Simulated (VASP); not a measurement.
Runs of VASP 6.6.1 on PW (zincblende type). The structure is that of space group F-43m (No. 216), or close to it. The cells are those of the table. 

```tsv
cell	gap on the mesh (eV)	pressure (GPa)
a = 2.895 Å, angles 60.0°, 2 atoms	none	575.2
a = 3.186 Å, angles 60.0°, 2 atoms	none	220.0
a = 3.564 Å, angles 60.0°, 2 atoms	none	(a)
a = 3.322 Å, angles 60.0°, 2 atoms	none	131.8
```

Alike in all rows: task single point; level LDA; potentials or basis VASP PAW LDA potentials, release 64 (W_sv, P); no spin polarisation; k mesh 12 × 12 × 12; cutoff (eV) 500; smearing fermi-dirac 0.1 eV.

Question: Fill in the values left out.

Answer: (a) 40.0.

Caveats: the cell stands under pressure; spin-orbit coupling is left out, which moves the levels of the heavy elements; an odd number of electrons without spin polarisation forces a metal; a magnetic or distorted state may lie lower; atoms lie so close that the PAW spheres overlap strongly, which falsifies energies and pressures (at least some runs).

A k mesh can miss the band edges, and the runs leave out spin-orbit coupling on W.

A gap of «none» marks levels without a gap at the run's occupations.

Timing: 4 timed runs behind this (LDA single point; inputs of 2 atoms) needed 10 to 31 s of wall time each, on one MPI rank of Intel Xeon 8481C. Launch command: `mpirun -np 1 vasp_std > vasp.out`. The hosts were shared with other jobs.
